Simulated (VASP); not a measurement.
A run of VASP 6.6.1 is set up as follows.

Contents of INCAR:

```
SYSTEM = TaN
  PREC = Accurate
  ENCUT = 600
  EDIFF = 1E-6
  ISMEAR = 1
  SIGMA = 0.15
  LREAL = .FALSE.
  LASPH = .TRUE.
  NELM = 120
  ALGO = Normal
  ISIF = 2
  LWAVE = .FALSE.
  LCHARG = .TRUE.
  GGA = PS
  IVDW = 12
  LELF = .TRUE.
  LVHAR = .TRUE.
  NBANDS = 33
  GGA_COMPAT = .FALSE.
```

The input KPOINTS:

```
regular mesh
0
G
  5 5 7
  0 0 0
```

POSCAR

```
TaN
1.0
    5.1789148719      0.0000000000      0.0000000000
   -2.5894574360      4.4850718431      0.0000000000
    0.0000000000      0.0000000000      2.8887062884
Ta N
3 3
Direct
    0.0000000000      0.0000000000      0.0000000000
    0.3333333333      0.6666666667      0.5000000000
    0.6666666667      0.3333333333      0.5000000000
    0.5000000000      0.0000000000      0.0000000000
    0.5000000000      0.5000000000      0.0000000000
    0.0000000000      0.5000000000      0.0000000000
```

Potentials or basis: VASP PAW PBE potentials, release 64 (Ta_pv, N).

Command:

```console
$ cat potpaw_PBE.64/Ta_pv/POTCAR potpaw_PBE.64/N/POTCAR > POTCAR
$ mpirun -np 1 vasp_std > vasp.out
```

Q: Estimate the pressure.

A: -0.4 GPa.

Q: Predict the band gap on the k mesh.

A: Zero (bands 24 and 25 overlap by 2.10 eV).

Q: What does it give for the dispersion energy per atom?

A: -0.442 eV.

Stress tensor (GPa, compression positive):
```
-0.53  0.00  0.00
 0.00 -0.53  0.00
 0.00  0.00 -0.18
```

Caveat: three body term missing; the PAW data sets were made with another functional, which shifts forces and pressure a little; spin-orbit coupling is left out, which moves the levels of the heavy elements.

The PBEsol+D3(BJ) single point behind this (6 atoms in its input) took 64 s of wall time on one MPI rank of Intel Xeon 8481C. The host was shared with other jobs, which can slow a run.
